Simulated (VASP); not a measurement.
# InP (P1) in VASP: relaxation of cell and atoms with PBE

Aim: the relaxation of cell and atoms of InP with PBE.

Program: VASP 6.6.1. These are calculated values, not measurements. Logs are shortened: lines on timing, memory, paths and dates and some standing lists are left out, and cuts for length are marked.

### 1 The cell of the first run

The typed cell holds 4 atoms: a = 3.902 Å, b = 4.002 Å, c = 6.852 Å, α = 72.21°, β = 72.63°, γ = 58.48°.

### 2 Relaxation of cell and atoms, PBE

Input file INCAR:

```
SYSTEM = InP
PREC = Accurate ; ENCUT = 600
EDIFF = 1E-7 ; ISMEAR = 0
SIGMA = 0.2 ; LREAL = .FALSE.
LASPH = .TRUE. ; NELM = 100
ALGO = Normal ; ISIF = 3
LWAVE = .FALSE. ; LCHARG = .FALSE.
GGA = PE ; IBRION = 2
NSW = 80 ; EDIFFG = -0.025
```

Input file KPOINTS:

```
regular mesh
0
G
  6 6 6
  0 0 0
```

Input file POSCAR:

```
InP
1.0
   -0.0581672348     -2.7168417661     -2.7996060388
   -2.8061813411     -0.0046074490     -2.8531658246
    2.7304267817      2.8017665642     -5.6259696408
In P
2 2
Direct
    0.9887843772      0.9782628025      0.0090295217
    0.5052078829      0.5100803924      0.4985773920
    0.2492008422      0.2538961227      0.2517648600
    0.7568068977      0.7577606824      0.7406282262
```

Potentials or basis: VASP PAW PBE potentials, release 64 (In_d, P).

Run with:

```console
$ cat potpaw_PBE.64/In_d/POTCAR potpaw_PBE.64/P/POTCAR > POTCAR
$ mpirun -np 1 vasp_std > vasp.out
```

OUTCAR:

```text
SYSTEM = InP
   PREC = Accurate
   ENCUT = 600
   EDIFF = 1E-7
   ISMEAR = 0
   LREAL = .FALSE.
   LASPH = .TRUE.
   NELM = 100
   ISIF = 3
   GGA = PE
   IBRION = 2
   NSW = 80
   EDIFFG = -0.025

 ion  position               nearest neighbor table
   1  0.989  0.978  0.009-   3 2.68   3 2.69   4 2.79   4 2.84   3 2.88   4 2.91   2 3.80   2 3.88
                             2 3.94   2 3.96   2 3.97
   2  0.505  0.510  0.499-   4 2.71   3 2.71   3 2.75   4 2.76   4 2.77   3 2.84   1 3.80   1 3.88
                             1 3.94   1 3.96   1 3.97
   3  0.249  0.254  0.252-   1 2.68   1 2.69   2 2.71   2 2.75   2 2.84   1 2.88
   4  0.757  0.758  0.741-   2 2.71   2 2.76   2 2.77   1 2.79   1 2.84   1 2.91

  LATTYP: Found a triclinic cell.
 ALAT       =     4.0019033185
 B/A-ratio  =     0.9749336635
 C/A-ratio  =     1.6987909856
 COS(alpha) =     0.0069281075
 COS(beta)  =     0.2807556835
 COS(gamma) =     0.5228382954

  Lattice vectors:

 A1 = (  -2.8061813411,  -0.0046074490,  -2.8531658246)
 A2 = (  -0.0581672348,  -2.7168417661,  -2.7996060388)
 A3 = (  -5.5366081228,  -2.8063740132,   2.7728038162)

Analysis of symmetry for initial positions (statically):
=====================================================================
 Subroutine PRICEL returns:
 Original cell was already a primitive cell.

 Routine SETGRP: Setting up the symmetry group for a
 triclinic supercell.

 Subroutine GETGRP returns: Found  1 space group operations
 (whereof  1 operations were pure point group operations)
 out of a pool of  2 trial point group operations.

The static configuration has the point symmetry C_1 .

Analysis of symmetry for dynamics (positions and initial velocities):
=====================================================================
 Subroutine PRICEL returns:
 Original cell was already a primitive cell.

 Routine SETGRP: Setting up the symmetry group for a
 triclinic supercell.

 Subroutine GETGRP returns: Found  1 space group operations
 (whereof  1 operations were pure point group operations)
 out of a pool of  2 trial point group operations.

The dynamic configuration has the point symmetry C_1 .

 Subroutine INISYM returns: Found  1 space group operations
 (whereof  1 operations are pure point group operations),
 and found     1 'primitive' translations

----------------------------------------------------------------------------------------

                                     Primitive cell

  volume of cell :      85.5668

  direct lattice vectors                    reciprocal lattice vectors
    -0.058167235 -2.716841766 -2.799606039     0.093725880 -0.275548980 -0.091737478
    -2.806181341 -0.004607449 -2.853165825    -0.270299989  0.093159544 -0.084789479
     2.730426782  2.801766564 -5.625969641     0.090440437  0.089874101 -0.089096243

  length of vectors
     3.901590263  4.001903318  6.852493027     0.305168062  0.298211402  0.155547315

  position of ions in fractional coordinates (direct lattice)
     0.988784377  0.978262802  0.009029522
     0.505207883  0.510080392  0.498577392
     0.249200842  0.253896123  0.251764860
     0.756806898  0.757760682  0.740628226

  ion indices of the primitive-cell ions
   primitive index   ion index
                 1           1
                 2           2
                 3           3
                 4           4

----------------------------------------------------------------------------------------

 KPOINTS: regular mesh

Automatic generation of k-mesh.
 Grid dimensions read from file:
 generate k-points for:    6    6    6

 Generating k-lattice:

  Cartesian coordinates                     Fractional coordinates (reciprocal lattice)
     0.015620980 -0.045924830 -0.015289580     0.166666667 -0.000000000  0.000000000
    -0.045049998  0.015526591 -0.014131580     0.000000000  0.166666667 -0.000000000
     0.015073406  0.014979017 -0.014849374    -0.000000000  0.000000000  0.166666667

  Length of vectors
     0.050861344  0.049701900  0.025924552

  Shift w.r.t. Gamma in fractional coordinates (k-lattice)
     0.000000000  0.000000000  0.000000000

 Subroutine IBZKPT returns following result:
 ===========================================

 Found    112 irreducible k-points:

 Following reciprocal coordinates:
            Coordinates               Weight
  0.000000  0.000000  0.000000      1.000000
  0.166667  0.000000  0.000000      2.000000
  0.333333 -0.000000  0.000000      2.000000
  0.500000  0.000000  0.000000      1.000000
  0.000000  0.166667 -0.000000      2.000000
  0.166667  0.166667  0.000000      2.000000
[... 16 lines left out ...]
  0.333333  0.000000  0.166667      2.000000
  0.500000 -0.000000  0.166667      2.000000
 [... further k-points ...]
   k-points           NKPTS =    112   k-points in BZ     NKDIM =    112   number of bands    NBANDS=     22
   number of dos      NEDOS =    301   number of ions     NIONS =      4
   total plane-waves  NPLWV =  57344
   dimension x,y,z NGX =    32 NGY =   32 NGZ =   56
   dimension x,y,z NGXF=    64 NGYF=   64 NGZF=  112
   ions per type =               2   2
   NGX,Y,Z   is equivalent  to a cutoff of  13.64, 13.29, 13.59 a.u.
   NGXF,Y,Z  is equivalent  to a cutoff of  27.27, 26.59, 27.17 a.u.
 SYSTEM =  InP
   PREC   = accura    normal or accurate (medium, high low for compatibility)
   ISTART =      0    job   : 0-new  1-cont  2-samecut
   ICHARG =      2    charge: 1-file 2-atom 10-const
   ISPIN  =      1    spin polarized calculation?
   LNONCOLLINEAR =      F non collinear calculations
   LSORBIT =      F    spin-orbit coupling
   LASPH  =      T    aspherical Exc in radial PAW
   ENCUT  =  600.0 eV  44.10 Ry    6.64 a.u.   7.79  7.99 13.69*2*pi/ulx,y,z
   NELM   =    100;   NELMIN=  2; NELMDL= -5     # of ELM steps
   EDIFF  = 0.1E-06   stopping-criterion for ELM
   LREAL  =      F    real-space projection
   EDIFFG = -.3E-01   stopping-criterion for IOM
   NSW    =     80    number of steps for IOM
   IBRION =      2    ionic relax: 0-MD 1-quasi-New 2-CG
   NFREE  =      1    steps in history (QN), initial steepest desc. (CG)
   ISIF   =      3    stress and relaxation
   ISYM   =      2    0-nonsym 1-usesym 2-fastsym
   POTIM  = 0.5000    time-step for ionic-motion
   TEBEG  =    0.0;   TEEND  =   0.0 temperature during run
   PSTRESS=    0.0 pullay stress
   NELECT =      36.0000    total number of electrons
   NUPDOWN=      -1.0000    fix difference up-down
   EMIN   =  10.00;   EMAX   =-10.00  energy-range for DOS
   EFERMI =   0.00;   METHOD = LEGACY
   ISMEAR =     0;   SIGMA  =   0.20  broadening in eV -4-tet -1-fermi 0-gaus
   EFERMI_NEDOS =   21; number of points for ismear=-14 and -15
   IALGO  =     38    algorithm
   IMIX   =      4    mixing-type and parameters
     AMIX     =   0.40;   BMIX     =  1.00
     AMIX_MAG =   1.60;   BMIX_MAG =  1.00
  volume/ion in A,a.u.               =      21.39       144.36
  Fermi-wavevector in a.u.,A,eV,Ry     =   1.226706  2.318138 20.474154  1.504808
  Thomas-Fermi vector in A             =   2.361697
   LORBIT       =      0    0 simple, 1 ext, 2 COOP (PROOUT), +10 PAW based schemes
   GGA     = PE    functional components
   LHFCALC =     F    Hartree Fock is set to
   AEXX    =    0.0000 exact exchange contribution
   IVDW    =     0    specifies the selected vdW correction
   LEPSILON=     F    determine dielectric tensor
   LRPA    =     F    only Hartree local field effects (RPA)
 conjugate gradient relaxation of ions
 non-spin polarized calculation
 Gauss-broadening in eV      SIGMA  =   0.20
  energy-cutoff  :      600.00
  volume of cell :       85.57
 maximum number of plane-waves:      2878
   NGX = 15   NGY = 15   NGZ = 27

--------------------------------------- Ionic step        1  -------------------------------------------

 number of electron      35.9999999 magnetization

 Free energy of the ion-electron system (eV)
  ---------------------------------------------------
  ext. energy  EPLUGINS =         0.00000000
  ---------------------------------------------------
  free energy    TOTEN  =       -15.79767944 eV

  energy without entropy =      -15.75316488  energy(sigma->0) =      -15.77542216

------------------------ aborting loop because EDIFF is reached ----------------------------------------

  FORCE on cell =-STRESS in cart. coord.  units (eV):
  Direction    XX          YY          ZZ          XY          YZ          ZX
  --------------------------------------------------------------------------------------
  -------------------------------------------------------------------------------------
  Total        0.2119977      0.7382197     -0.8985477     -0.1337281      0.1025745     -0.3901963
  in kB        3.9695048     13.8226326    -16.8246594     -2.5039624      1.9206336     -7.3061455
  external PRESSURE =       0.3224927 kB  Pullay stress =       0.0000000 kB

 VOLUME and BASIS-vectors are now :
 -----------------------------------------------------------------------------
  energy-cutoff  :      600.00
  volume of cell :       85.57
      direct lattice vectors                 reciprocal lattice vectors
    -0.058167235 -2.716841766 -2.799606039     0.093725880 -0.275548980 -0.091737478
    -2.806181341 -0.004607449 -2.853165825    -0.270299989  0.093159544 -0.084789479
     2.730426782  2.801766564 -5.625969641     0.090440437  0.089874101 -0.089096243
[... 267 lines left out ...]
 POSITION                                       TOTAL-FORCE (eV/Angst)
 -----------------------------------------------------------------------------------
      0.05873      0.03391    -11.08367        -0.009744      0.006535     -0.030268
      0.02779      0.01763     -5.54980        -0.007927     -0.007535      0.022312
      0.01444      0.00734     -2.76820         0.010467      0.007891     -0.009553
      0.03608      0.02676     -8.32370         0.007204     -0.006891      0.017508
 -----------------------------------------------------------------------------------
    total drift:                                0.000080      0.000023      0.000033

  FREE ENERGIE OF THE ION-ELECTRON SYSTEM (eV)
  ---------------------------------------------------
  free  energy   TOTEN  =       -15.8606063831 eV

  energy  without entropy=      -15.8161653666  energy(sigma->0) =      -15.83838587

--------------------------------------- Ionic step        9  -------------------------------------------

 number of electron      35.9999992 magnetization

 Free energy of the ion-electron system (eV)
  ---------------------------------------------------
  ext. energy  EPLUGINS =         0.00000000
  ---------------------------------------------------
  free energy    TOTEN  =       -15.86089971 eV

  energy without entropy =      -15.81629798  energy(sigma->0) =      -15.83859885

 E-fermi :   7.0481     XC(G=0): -10.3854

 val. band max:        7.0238759125   @ k =   0.0000   0.0000   0.3333
 cond. band min:       7.0802947891   @ k =   0.5000   0.3333   0.0000
 fundamental gap:      0.0564188767
 Fermi energy:         7.0480653503

 k-point     1 :       0.0000    0.0000    0.0000
  band No.  band energies     occupation
      1      -7.2558      2.00000
      2      -7.2554      2.00000
      3      -7.1966      2.00000
      4      -7.1963      2.00000
      5      -7.1874      2.00000
      6      -7.1799      2.00000
[... 14 lines left out ...]
     21      10.4855      0.00000
     22      10.4979      0.00000
[... 552 lines left out ...]
  band No.  band energies     occupation
      1      -7.4456      2.00000
      2      -7.3190      2.00000
      3      -7.2282      2.00000
      4      -7.2095      2.00000
      5      -7.1774      2.00000
      6      -7.1739      2.00000
[... 14 lines left out ...]
     21      11.3830      0.00000
     22      11.7179      0.00000

 [... further k-points ...]
[... 5 lines left out ...]
  --------------------------------------------------------------------------------------
  -------------------------------------------------------------------------------------
  Total       -0.0612128     -0.0207296      0.0174602      0.0057692      0.0000831      0.0044412
  in kB       -1.1524683     -0.3902813      0.3287281      0.1086180      0.0015643      0.0836155
  external PRESSURE =      -0.4046738 kB  Pullay stress =       0.0000000 kB

 VOLUME and BASIS-vectors are now :
 -----------------------------------------------------------------------------
  energy-cutoff  :      600.00
  volume of cell :       85.10
      direct lattice vectors                 reciprocal lattice vectors
     0.000297656 -2.761490602 -2.759969690     0.090686271 -0.271259536 -0.090904023
    -2.764109829  0.000581801 -2.759224768    -0.271060310  0.090782028 -0.090861287
     2.799705291  2.798080059 -5.556531479     0.089556761  0.089656664 -0.089696412

 POSITION                                       TOTAL-FORCE (eV/Angst)
 -----------------------------------------------------------------------------------
     -2.76179     -2.76061     -5.51787        -0.008594     -0.002248     -0.003909
      0.01706      0.01774     -5.53867         0.004329      0.004474      0.001560
      0.01143      0.00901     -2.76527         0.000314      0.002099     -0.007018
      0.02333      0.02871     -8.31097         0.003951     -0.004325      0.009367
 -----------------------------------------------------------------------------------
    total drift:                               -0.000005     -0.000021      0.000015

  FREE ENERGIE OF THE ION-ELECTRON SYSTEM (eV)
  ---------------------------------------------------
  free  energy   TOTEN  =       -15.8608997051 eV

  energy  without entropy=      -15.8162979850  energy(sigma->0) =      -15.83859885

 reached required accuracy - stopping structural energy minimisation
```

It took 21 min on 1 thread of Intel Xeon Platinum 8488C (Sapphire Rapids), shared host; peak memory 0.4 GiB.

What came out:

```
Free energy                            : -15.8609 eV
Relaxed volume                         : 21.27 Å³/atom
Relaxed cell                           : a = 3.904 Å, b = 3.906 Å, c = 6.822 Å, α = 73.44°, β = 73.40°, γ = 60.05°
Space group after relaxing (to 0.05 Å) : Fm-3m (No. 225)
Energy gained by relaxing              : 15.8 meV/atom
Ionic steps                            : 9
Pressure after relaxing                : 0.0 GPa
Largest force after relaxing           : 0.011 eV/Å
Band gap on the k mesh                 : zero (band 18 reaches 7.33 eV, above the bottom of band 19 at 6.59 eV)
```

Forces on the atoms (eV/Å):
```
In  -0.009 -0.002 -0.004
In   0.004  0.004  0.002
P    0.000  0.002 -0.007
P    0.004 -0.004  0.009
```

Step by step:
```tsv
step	energy change (eV)	largest force (eV/Å)	pressure (GPa)	volume (Å³)
1	0.0000	0.5139	0.03	85.57
2	-0.0324	0.3503	-0.24	85.61
3	-0.0465	0.2251	-0.36	85.63
4	-0.0562	0.1668	0.18	84.92
5	-0.0590	0.1100	0.73	84.26
6	-0.0617	0.0418	-0.32	85.44
7	-0.0623	0.0537	-0.03	85.09
8	-0.0629	0.0325	-0.03	85.09
9	-0.0632	0.0110	-0.04	85.10
```

Final structure:
```
In P
1.0
     0.00030   -2.76149   -2.75997
    -2.76411    0.00058   -2.75922
     2.79971    2.79808   -5.55653
In P
2 2
Direct
  0.99998 0.99936 0.00009
  0.50022 0.50024 0.49992
  0.24997 0.24897 0.24987
  0.74983 0.75143 0.75013
```

Caveat: spin-orbit coupling is left out, which moves the levels of the heavy elements.
